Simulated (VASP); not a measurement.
# Mn3Sn (P6_3/mmc) in VASP: single point with PBE

Aim: the single point of Mn3Sn with PBE.

Program: VASP 6.6.1. These are calculated values, not measurements. Logs are shortened: lines on timing, memory, paths and dates and some standing lists are left out, and cuts for length are marked.

## Step 1: The cell of the first run

Symmetry: P6_3/mmc, No. 194, hexagonal system. Conventional cell: a = 5.467 Å, b = 5.467 Å, c = 4.152 Å, α = 90.00°, β = 90.00°, γ = 120.00°. Mn (site symmetry mm2) has 8 Mn at 2.40 to 3.07 Å and 4 Sn at 2.73 to 2.74 Å within 3.2 Å. Within 3.6 Å of Sn (site symmetry -6m2) lie 12 Mn at 2.73 to 2.74 Å.

## Step 2: Single point, PBE

File INCAR:

```
PREC     = Accurate       # precision mode
ENCUT    = 500            # plane-wave cutoff, eV
EDIFF    = 1E-6           # SCF threshold, eV
ISMEAR   = 0              # smearing method
SIGMA    = 0.05           # smearing width, eV
LREAL    = False          # projectors in reciprocal space
LASPH    = True           # aspherical terms in the spheres
NELM     = 120            # most SCF steps
ALGO     = Normal         # electronic algorithm
ISIF     = 2              # what is computed and relaxed
LWAVE    = False          # write WAVECAR
LCHARG   = False          # write CHGCAR
GGA      = PE             # functional
NBANDS   = 63             # bands
GGA_COMPAT= False
```

File KPOINTS:

```
Automatic mesh
0
Gamma
  8 8 8
```

File POSCAR:

```
Mn3Sn
1.0
    5.4667691250      0.0000000000      0.0000000000
   -2.7333845625      4.7343609389      0.0000000000
    0.0000000000      0.0000000000      4.1522621966
Mn Sn
6 2
Direct
    0.8536650868      0.7073301736      0.2500000000
    0.1463349132      0.8536650868      0.7500000000
    0.2926698264      0.1463349132      0.2500000000
    0.1463349132      0.2926698264      0.7500000000
    0.8536650868      0.1463349132      0.2500000000
    0.7073301736      0.8536650868      0.7500000000
    0.3333333333      0.6666666667      0.2500000000
    0.6666666667      0.3333333333      0.7500000000
```

Potentials or basis: VASP PAW PBE potentials, release 64 (Mn_pv, Sn_d).

Command:

```sh
cat potpaw_PBE.64/Mn_pv/POTCAR potpaw_PBE.64/Sn_d/POTCAR > POTCAR
mpirun -np 1 vasp_std > vasp.out
```

OUTCAR:

```text
PREC = Accurate
   ENCUT = 500
   EDIFF = 1E-6
   ISMEAR = 0
   LREAL = False
   LASPH = True
   NELM = 120
   ISIF = 2
   GGA = PE

 ion  position               nearest neighbor table
   1  0.854  0.707  0.250-   3 2.40   5 2.40   2 2.50   6 2.50   2 2.50   6 2.50   8 2.73   8 2.73
                             7 2.74   7 2.74   5 3.07   3 3.07
   2  0.146  0.854  0.750-   6 2.40   4 2.40   1 2.50   1 2.50   3 2.50   3 2.50   7 2.73   7 2.73
                             8 2.74   8 2.74   6 3.07   4 3.07
   3  0.293  0.146  0.250-   5 2.40   1 2.40   4 2.50   4 2.50   2 2.50   2 2.50   8 2.73   8 2.73
                             7 2.74   7 2.74   5 3.07   1 3.07
   4  0.146  0.293  0.750-   2 2.40   6 2.40   5 2.50   3 2.50   3 2.50   5 2.50   7 2.73   7 2.73
                             8 2.74   8 2.74   2 3.07   6 3.07
   5  0.854  0.146  0.250-   3 2.40   1 2.40   4 2.50   4 2.50   6 2.50   6 2.50   8 2.73   8 2.73
                             7 2.74   7 2.74   3 3.07   1 3.07
   6  0.707  0.854  0.750-   2 2.40   4 2.40   1 2.50   1 2.50   5 2.50   5 2.50   7 2.73   7 2.73
                             8 2.74   8 2.74   2 3.07   4 3.07
   7  0.333  0.667  0.250-   2 2.73   2 2.73   6 2.73   6 2.73   4 2.73   4 2.73   1 2.74   3 2.74
                             5 2.74   5 2.74   1 2.74   3 2.74
   8  0.667  0.333  0.750-   5 2.73   5 2.73   3 2.73   3 2.73   1 2.73   1 2.73   4 2.74   6 2.74
                             2 2.74   2 2.74   4 2.74   6 2.74

  LATTYP: Found a hexagonal cell.
 ALAT       =     5.4667691250
 C/A-ratio  =     0.7595459222

  Lattice vectors:

 A1 = (   5.4667691250,   0.0000000000,   0.0000000000)
 A2 = (  -2.7333845625,   4.7343609389,   0.0000000000)
 A3 = (   0.0000000000,   0.0000000000,   4.1522621966)

Analysis of symmetry for initial positions (statically):
=====================================================================
 Subroutine PRICEL returns:
 Original cell was already a primitive cell.

 Routine SETGRP: Setting up the symmetry group for a
 hexagonal supercell.

 Subroutine GETGRP returns: Found 24 space group operations
 (whereof 12 operations were pure point group operations)
 out of a pool of 24 trial point group operations.

The static configuration has the point symmetry D_3d.
 The point group associated with its full space group is D_6h.

Analysis of symmetry for dynamics (positions and initial velocities):
=====================================================================
 Subroutine PRICEL returns:
 Original cell was already a primitive cell.

 Routine SETGRP: Setting up the symmetry group for a
 hexagonal supercell.

 Subroutine GETGRP returns: Found 24 space group operations
 (whereof 12 operations were pure point group operations)
 out of a pool of 24 trial point group operations.

The dynamic configuration has the point symmetry D_3d.
 The point group associated with its full space group is D_6h.

 Subroutine INISYM returns: Found 24 space group operations
 (whereof 12 operations are pure point group operations),
 and found     1 'primitive' translations

----------------------------------------------------------------------------------------

                                     Primitive cell

  volume of cell :     107.4674

  direct lattice vectors                    reciprocal lattice vectors
     5.466769125  0.000000000  0.000000000     0.182923401  0.105610875  0.000000000
    -2.733384562  4.734360939  0.000000000     0.000000000  0.211221749  0.000000000
     0.000000000  0.000000000  4.152262197     0.000000000  0.000000000  0.240832576

  length of vectors
     5.466769125  5.466769125  4.152262197     0.211221749  0.211221749  0.240832576

  position of ions in fractional coordinates (direct lattice)
     0.853665087  0.707330174  0.250000000
     0.146334913  0.853665087  0.750000000
     0.292669826  0.146334913  0.250000000
     0.146334913  0.292669826  0.750000000
     0.853665087  0.146334913  0.250000000
     0.707330174  0.853665087  0.750000000
     0.333333333  0.666666667  0.250000000
     0.666666667  0.333333333  0.750000000

  ion indices of the primitive-cell ions
   primitive index   ion index
                 1           1
                 2           2
                 3           3
                 4           4
                 5           5
                 6           6
                 7           7
                 8           8

----------------------------------------------------------------------------------------

 KPOINTS: Automatic mesh

Automatic generation of k-mesh.
 Grid dimensions read from file:
 generate k-points for:    8    8    8

 Generating k-lattice:

  Cartesian coordinates                     Fractional coordinates (reciprocal lattice)
     0.022865425  0.013201359  0.000000000     0.125000000  0.000000000  0.000000000
     0.000000000  0.026402719  0.000000000     0.000000000  0.125000000  0.000000000
     0.000000000  0.000000000  0.030104072     0.000000000  0.000000000  0.125000000

  Length of vectors
     0.026402719  0.026402719  0.030104072

  Shift w.r.t. Gamma in fractional coordinates (k-lattice)
     0.000000000  0.000000000  0.000000000

 Subroutine IBZKPT returns following result:
 ===========================================

 Found     50 irreducible k-points:

 Following reciprocal coordinates:
            Coordinates               Weight
  0.000000  0.000000  0.000000      1.000000
  0.125000 -0.000000  0.000000      6.000000
  0.250000 -0.000000  0.000000      6.000000
  0.375000 -0.000000  0.000000      6.000000
  0.500000 -0.000000  0.000000      3.000000
  0.125000  0.125000  0.000000      6.000000
[... 16 lines left out ...]
  0.250000 -0.000000  0.250000     12.000000
  0.375000 -0.000000  0.250000     12.000000
 [... further k-points ...]
   k-points           NKPTS =     50   k-points in BZ     NKDIM =     50   number of bands    NBANDS=     63
   number of dos      NEDOS =    301   number of ions     NIONS =      8
   total plane-waves  NPLWV =  48000
   dimension x,y,z NGX =    40 NGY =   40 NGZ =   30
   dimension x,y,z NGXF=    80 NGYF=   80 NGZF=   60
   ions per type =               6   2
   NGX,Y,Z   is equivalent  to a cutoff of  12.16, 12.16, 12.01 a.u.
   NGXF,Y,Z  is equivalent  to a cutoff of  24.33, 24.33, 24.02 a.u.
 SYSTEM =  unknown system
   PREC   = accura    normal or accurate (medium, high low for compatibility)
   ISTART =      0    job   : 0-new  1-cont  2-samecut
   ICHARG =      2    charge: 1-file 2-atom 10-const
   ISPIN  =      1    spin polarized calculation?
   LNONCOLLINEAR =      F non collinear calculations
   LSORBIT =      F    spin-orbit coupling
   LASPH  =      T    aspherical Exc in radial PAW
   ENCUT  =  500.0 eV  36.75 Ry    6.06 a.u.   9.97  9.97  7.57*2*pi/ulx,y,z
   NELM   =    120;   NELMIN=  2; NELMDL= -5     # of ELM steps
   EDIFF  = 0.1E-05   stopping-criterion for ELM
   LREAL  =      F    real-space projection
   EDIFFG = 0.1E-04   stopping-criterion for IOM
   NSW    =      0    number of steps for IOM
   IBRION =     -1    ionic relax: 0-MD 1-quasi-New 2-CG
   NFREE  =      0    steps in history (QN), initial steepest desc. (CG)
   ISIF   =      2    stress and relaxation
   ISYM   =      2    0-nonsym 1-usesym 2-fastsym
   POTIM  = 0.5000    time-step for ionic-motion
   TEBEG  =    0.0;   TEEND  =   0.0 temperature during run
   PSTRESS=    0.0 pullay stress
   NELECT =     106.0000    total number of electrons
   NUPDOWN=      -1.0000    fix difference up-down
   EMIN   =  10.00;   EMAX   =-10.00  energy-range for DOS
   EFERMI =   0.00;   METHOD = LEGACY
   ISMEAR =     0;   SIGMA  =   0.05  broadening in eV -4-tet -1-fermi 0-gaus
   EFERMI_NEDOS =   21; number of points for ismear=-14 and -15
   IALGO  =     38    algorithm
   IMIX   =      4    mixing-type and parameters
     AMIX     =   0.40;   BMIX     =  1.00
     AMIX_MAG =   1.60;   BMIX_MAG =  1.00
  volume/ion in A,a.u.               =      13.43        90.65
  Fermi-wavevector in a.u.,A,eV,Ry     =   1.629613  3.079522 36.132158  2.655639
  Thomas-Fermi vector in A             =   2.722050
   LORBIT       =      0    0 simple, 1 ext, 2 COOP (PROOUT), +10 PAW based schemes
   GGA     = PE    functional components
   LHFCALC =     F    Hartree Fock is set to
   AEXX    =    0.0000 exact exchange contribution
   IVDW    =     0    specifies the selected vdW correction
   LEPSILON=     F    determine dielectric tensor
   LRPA    =     F    only Hartree local field effects (RPA)
 non-spin polarized calculation
 Gauss-broadening in eV      SIGMA  =   0.05
  energy-cutoff  :      500.00
  volume of cell :      107.47
 maximum number of plane-waves:      2750
 NGX is ok and might be reduce to    40
   NGX = 19   NGY = 19   NGZ = 15

 number of electron     105.9999863 magnetization

 Free energy of the ion-electron system (eV)
  ---------------------------------------------------
  ext. energy  EPLUGINS =         0.00000000
  ---------------------------------------------------
  free energy    TOTEN  =       -58.93143438 eV

  energy without entropy =      -58.90491506  energy(sigma->0) =      -58.91817472

 E-fermi :  10.9087     XC(G=0): -13.0409

 val. band max:       10.9072386037   @ k =   0.3750  -0.0000   0.1250
 cond. band min:      10.9093338880   @ k =   0.3750   0.1250   0.3750
 fundamental gap:      0.0020952843
 Fermi energy:        10.9087210127

 k-point     1 :       0.0000    0.0000    0.0000
  band No.  band energies     occupation
      1     -37.4355      2.00000
      2     -37.3868      2.00000
      3     -37.3252      2.00000
      4     -37.2241      2.00000
      5     -37.2241      2.00000
      6     -37.2125      2.00000
[... 55 lines left out ...]
     62      12.4163      0.00000
     63      12.5680      0.00000

 k-point     2 :       0.1250   -0.0000    0.0000
  band No.  band energies     occupation
      1     -37.4324      2.00000
      2     -37.3864      2.00000
      3     -37.3222      2.00000
      4     -37.2237      2.00000
      5     -37.2219      2.00000
      6     -37.2130      2.00000
[... 1507 lines left out ...]
     62      12.1088      0.00000
     63      12.4883      0.00000

 [... further k-points ...]

------------------------ aborting loop because EDIFF is reached ----------------------------------------

  FORCE on cell =-STRESS in cart. coord.  units (eV):
  Direction    XX          YY          ZZ          XY          YZ          ZX
  --------------------------------------------------------------------------------------
  -------------------------------------------------------------------------------------
  Total       -0.0262165     -0.0262165     -0.0176149      0.0000000      0.0000000      0.0000000
  in kB       -0.3908486     -0.3908486     -0.2626116      0.0000000      0.0000000      0.0000000
  external PRESSURE =      -0.3481030 kB  Pullay stress =       0.0000000 kB

 VOLUME and BASIS-vectors are now :
 -----------------------------------------------------------------------------
  energy-cutoff  :      500.00
  volume of cell :      107.47
      direct lattice vectors                 reciprocal lattice vectors
     5.466769125  0.000000000  0.000000000     0.182923401  0.105610875  0.000000000
    -2.733384562  4.734360939  0.000000000     0.000000000  0.211221749  0.000000000
     0.000000000  0.000000000  4.152262197     0.000000000  0.000000000  0.240832576

 POSITION                                       TOTAL-FORCE (eV/Angst)
 -----------------------------------------------------------------------------------
      2.73338      3.34876      1.03807        -0.000000     -0.004043      0.000000
     -1.53342      4.04156      3.11420         0.003501     -0.002021     -0.000000
      1.19997      0.69280      1.03807         0.003501      0.002021      0.000000
      0.00000      1.38560      3.11420        -0.000000      0.004043     -0.000000
      4.26680      0.69280      1.03807        -0.003501      0.002021      0.000000
      1.53342      4.04156      3.11420        -0.003501     -0.002021      0.000000
     -0.00000      3.15624      1.03807        -0.000000      0.000000     -0.000000
      2.73338      1.57812      3.11420         0.000000     -0.000000      0.000000
 -----------------------------------------------------------------------------------
    total drift:                               -0.000000      0.000000      0.000000

  FREE ENERGIE OF THE ION-ELECTRON SYSTEM (eV)
  ---------------------------------------------------
  free  energy   TOTEN  =       -58.9314343843 eV

  energy  without entropy=      -58.9049150643  energy(sigma->0) =      -58.91817472
```

Run time: 4.6 min. Hardware: 1 thread of Oxide Virtual Turin-like, shared host; peak memory 0.33 GiB.

What came out:

```
Free energy            : -58.9314 eV
Pressure               : 0.0 GPa
Largest force          : 0.004 eV/Å
Band gap on the k mesh : zero (bands 53 and 54 overlap by 0.35 eV)
```

Forces in eV/Å, atoms in the order of the input:
```
Mn   0.000 -0.004  0.000
Mn   0.004 -0.002  0.000
Mn   0.004  0.002  0.000
Mn   0.000  0.004  0.000
Mn  -0.004  0.002  0.000
Mn  -0.004 -0.002  0.000
Sn   0.000  0.000  0.000
Sn   0.000  0.000  0.000
```

Caveat: spin-orbit coupling is left out, which moves the levels of the heavy elements; the run has no spin polarisation.
